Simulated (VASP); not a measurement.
# CaSe (P1) in VASP: single point with PBE

Aim: the single point of CaSe with PBE.

Everything below comes from runs of VASP 6.6.1. Logs are shortened: lines on timing, memory, paths and dates and some standing lists are left out, and cuts for length are marked.

## Step 1: The cell of the first run

The typed cell holds 16 atoms: a = 8.263 Å, b = 8.263 Å, c = 7.163 Å, α = 90.00°, β = 90.00°, γ = 120.00°.

## Step 2: Single point, PBE

File INCAR:

```
SYSTEM = CaSe
PREC = Accurate
ENCUT = 520
EDIFF = 1E-7
ISMEAR = -1
SIGMA = 0.052
LREAL = Auto
LASPH = .TRUE.
NELM = 100
ALGO = Normal
ISIF = 2
LWAVE = .FALSE.
LCHARG = .TRUE.
GGA = PE
LELF = .TRUE.
LVHAR = .TRUE.
NBANDS = 78
```

File KPOINTS:

```
regular mesh
0
G
  3 3 3
  0 0 0
```

File POSCAR:

```
CaSe
1.0
    8.2633643626      0.0000000000      0.0000000000
   -4.1316821813      7.1562834587      0.0000000000
    0.0000000000      0.0000000000      7.1625031895
Ca Se
8 8
Direct
    0.0213840219      0.0238798534      0.0027113426
    0.0035797788      0.0122845889      0.4902674257
   -0.0047772822      0.4984975820     -0.0144154910
   -0.0303423735      0.4810568251      0.4700546598
    0.4758346816     -0.0100004423      0.0041756351
    0.5132774279      0.0001579032      0.4944818740
    0.5077686841      0.4990116756     -0.0175216676
    0.4803630801      0.5023610399      0.4942805478
    0.1639002733      0.3326499032      0.2512879858
    0.3243684404      0.1691377944      0.7509934527
    0.1484243363      0.8245429396      0.2600939854
    0.3279116229      0.6625626315      0.7525754415
    0.6862390226      0.3265173904      0.2416634177
    0.8499374406      0.1633227648      0.7552227003
    0.6859507982      0.8619114986      0.2612694125
    0.8471968885      0.6757890500      0.7631410214
```

Potentials or basis: VASP PAW PBE potentials, release 64 (Ca_sv, Se).

Started as:

```sh
$ cat potpaw_PBE.64/Ca_sv/POTCAR potpaw_PBE.64/Se/POTCAR > POTCAR
$ mpirun -np 1 vasp_std > vasp.out
```

OUTCAR:

```text
SYSTEM = CaSe
   PREC = Accurate
   ENCUT = 520
   EDIFF = 1E-7
   ISMEAR = -1
   LREAL = Auto
   LASPH = .TRUE.
   NELM = 100
   ISIF = 2
   GGA = PE

 ion  position               nearest neighbor table
   1  0.021  0.024  0.003-  10 2.82   9 2.84  14 2.85
   2  0.004  0.012  0.490-  15 2.80   9 2.86  14 2.89  11 2.90  10 2.96
   3  0.995  0.498  0.986-  16 2.82  13 2.88  12 2.91  14 2.92
   4  0.970  0.481  0.470-  13 2.61  11 2.88   9 2.92
   5  0.476  0.990  0.004-  12 2.96  13 2.97  11 2.97  10 2.98
   6  0.513  0.000  0.494-  15 2.79  13 2.96
   7  0.508  0.499  0.982-  10 2.89  16 2.89  12 2.96
   8  0.480  0.502  0.494-   9 2.86  12 2.90
   9  0.164  0.333  0.251-   1 2.84   8 2.86   2 2.86   4 2.92
  10  0.324  0.169  0.751-   1 2.82   7 2.89   2 2.96   5 2.98
  11  0.148  0.825  0.260-   4 2.88   2 2.90   5 2.97
  12  0.328  0.663  0.753-   8 2.90   3 2.91   5 2.96   7 2.96
  13  0.686  0.327  0.242-   4 2.61   3 2.88   6 2.96   5 2.97
  14  0.850  0.163  0.755-   1 2.85   2 2.89   3 2.92
  15  0.686  0.862  0.261-   6 2.79   2 2.80
  16  0.847  0.676  0.763-   3 2.82   7 2.89

  LATTYP: Found a hexagonal cell.
 ALAT       =     8.2633643626
 C/A-ratio  =     0.8667780912

  Lattice vectors:

 A1 = (   8.2633643626,   0.0000000000,   0.0000000000)
 A2 = (  -4.1316821813,   7.1562834587,   0.0000000000)
 A3 = (   0.0000000000,   0.0000000000,   7.1625031895)

Analysis of symmetry for initial positions (statically):
=====================================================================
 Subroutine PRICEL returns:
 Original cell was already a primitive cell.

 Routine SETGRP: Setting up the symmetry group for a
 hexagonal supercell.

 Subroutine GETGRP returns: Found  1 space group operations
 (whereof  1 operations were pure point group operations)
 out of a pool of 24 trial point group operations.

The static configuration has the point symmetry C_1 .

Analysis of symmetry for dynamics (positions and initial velocities):
=====================================================================
 Subroutine PRICEL returns:
 Original cell was already a primitive cell.

 Routine SETGRP: Setting up the symmetry group for a
 hexagonal supercell.

 Subroutine GETGRP returns: Found  1 space group operations
 (whereof  1 operations were pure point group operations)
[... 120 lines left out ...]
   LREAL  =      T    real-space projection
   EDIFFG = 0.1E-05   stopping-criterion for IOM
   NSW    =      0    number of steps for IOM
   IBRION =     -1    ionic relax: 0-MD 1-quasi-New 2-CG
   NFREE  =      0    steps in history (QN), initial steepest desc. (CG)
   ISIF   =      2    stress and relaxation
   ISYM   =      2    0-nonsym 1-usesym 2-fastsym
   POTIM  = 0.5000    time-step for ionic-motion
   TEBEG  =    0.0;   TEEND  =   0.0 temperature during run
   PSTRESS=    0.0 pullay stress
   NELECT =     128.0000    total number of electrons
   NUPDOWN=      -1.0000    fix difference up-down
   EMIN   =  10.00;   EMAX   =-10.00  energy-range for DOS
   EFERMI =   0.00;   METHOD = LEGACY
   ISMEAR =    -1;   SIGMA  =   0.05  broadening in eV -4-tet -1-fermi 0-gaus
   EFERMI_NEDOS =   21; number of points for ismear=-14 and -15
   IALGO  =     38    algorithm
   IMIX   =      4    mixing-type and parameters
     AMIX     =   0.40;   BMIX     =  1.00
     AMIX_MAG =   1.60;   BMIX_MAG =  1.00
  volume/ion in A,a.u.               =      26.47       178.64
  Fermi-wavevector in a.u.,A,eV,Ry     =   1.098605  2.076063 16.421332  1.206934
  Thomas-Fermi vector in A             =   2.234986
   LORBIT       =      0    0 simple, 1 ext, 2 COOP (PROOUT), +10 PAW based schemes
   GGA     = PE    functional components
   LHFCALC =     F    Hartree Fock is set to
   AEXX    =    0.0000 exact exchange contribution
   IVDW    =     0    specifies the selected vdW correction
   LEPSILON=     F    determine dielectric tensor
   LRPA    =     F    only Hartree local field effects (RPA)
 non-spin polarized calculation
  energy-cutoff  :      520.00
  volume of cell :      423.55
 maximum number of plane-waves:     11451
 NGX is ok and might be reduce to    64
   NGX = 31   NGY = 31   NGZ = 27

 number of electron     128.0000003 magnetization

 Free energy of the ion-electron system (eV)
  ---------------------------------------------------
  ext. energy  EPLUGINS =         0.00000000
  ---------------------------------------------------
  free energy    TOTEN  =       -73.75542821 eV

  energy without entropy =      -73.75542821  energy(sigma->0) =      -73.75542821

 E-fermi :   3.4872     XC(G=0):  -9.0277

 val. band max:        2.3937338643   @ k =   0.0000   0.0000   0.0000
 cond. band min:       4.5935653062   @ k =   0.0000   0.0000   0.0000
 fundamental gap:      2.1998314419
 Fermi energy:         3.4872217442

 k-point     1 :       0.0000    0.0000    0.0000
  band No.  band energies     occupation
      1     -37.8448      2.00000
      2     -37.7498      2.00000
      3     -37.7328      2.00000
      4     -37.6460      2.00000
      5     -37.3951      2.00000
      6     -37.3176      2.00000
[... 1095 lines left out ...]
     75       6.3886      0.00000
     76       6.6998      0.00000
 [bands above 76 left out]

------------------------ aborting loop because EDIFF is reached ----------------------------------------

  FORCE on cell =-STRESS in cart. coord.  units (eV):
  Direction    XX          YY          ZZ          XY          YZ          ZX
  --------------------------------------------------------------------------------------
  -------------------------------------------------------------------------------------
  Total        5.1141883      4.0091292      5.4270044      0.6396366      1.0609475      0.7071114
  in kB       19.3454143     15.1653126     20.5287021      2.4195501      4.0132408      2.6747868
  external PRESSURE =      18.3464763 kB  Pullay stress =       0.0000000 kB

 VOLUME and BASIS-vectors are now :
 -----------------------------------------------------------------------------
  energy-cutoff  :      520.00
  volume of cell :      423.55
      direct lattice vectors                 reciprocal lattice vectors
     8.263364363  0.000000000  0.000000000     0.121016085  0.069868669  0.000000000
    -4.131682181  7.156283459  0.000000000     0.000000000  0.139737338  0.000000000
     0.000000000  0.000000000  7.162503189     0.000000000  0.000000000  0.139615994

 POSITION                                       TOTAL-FORCE (eV/Angst)
 -----------------------------------------------------------------------------------
      0.07804      0.17089      0.01942        -0.350654     -0.742946     -0.051915
     -0.02118      0.08791      3.51154         0.225641     -0.403144      0.667595
      6.16425      3.56739      7.05925         0.280118      0.049940     -0.061235
      6.02506      3.44258      3.36677         0.868905      0.756007      1.574961
     -0.15837      7.08472      0.02991         0.462844     -0.001099     -0.189943
      4.24075      0.00113      3.54173        -0.467851     -0.031241      0.580593
[... 8 lines left out ...]
      2.10712      6.16808      1.87134        -0.259154     -0.954447     -0.615148
      4.20855      4.83614      5.46600        -0.387868     -0.124144     -0.588206
 -----------------------------------------------------------------------------------
    total drift:                                0.004032      0.010277      0.000462

  FREE ENERGIE OF THE ION-ELECTRON SYSTEM (eV)
  ---------------------------------------------------
  free  energy   TOTEN  =       -73.7554282080 eV

  energy  without entropy=      -73.7554282078  energy(sigma->0) =      -73.75542821
```

Wall time 8.6 min (1 thread of Intel Xeon 6975P-C (Granite Rapids), shared host); peak memory 0.64 GiB.

Results:

```yaml
Free_energy: -73.7554 eV
Pressure: 1.8 GPa
Largest_force: 1.951 eV/Å
Band_gap_on_the_k_mesh: 2.20 eV, direct
```

Forces on the atoms (eV/Å):
```
Ca  -0.351 -0.743 -0.052
Ca   0.226 -0.403  0.668
Ca   0.280  0.050 -0.061
Ca   0.869  0.756  1.575
Ca   0.463 -0.001 -0.190
Ca  -0.468 -0.031  0.581
Ca  -0.008  0.343  0.476
Ca   0.537  0.240  0.059
Se   0.302  0.529 -0.255
Se   0.719  0.142 -0.322
Se   0.531  0.288 -0.303
Se   0.106  0.208 -0.179
Se  -1.685 -0.410 -0.548
Se  -0.875  0.111 -0.246
Se  -0.259 -0.954 -0.615
Se  -0.388 -0.124 -0.588
```

Caveat: forces of over 1 eV/Å act on the atoms, so gaps and moduli don't describe the material at rest.
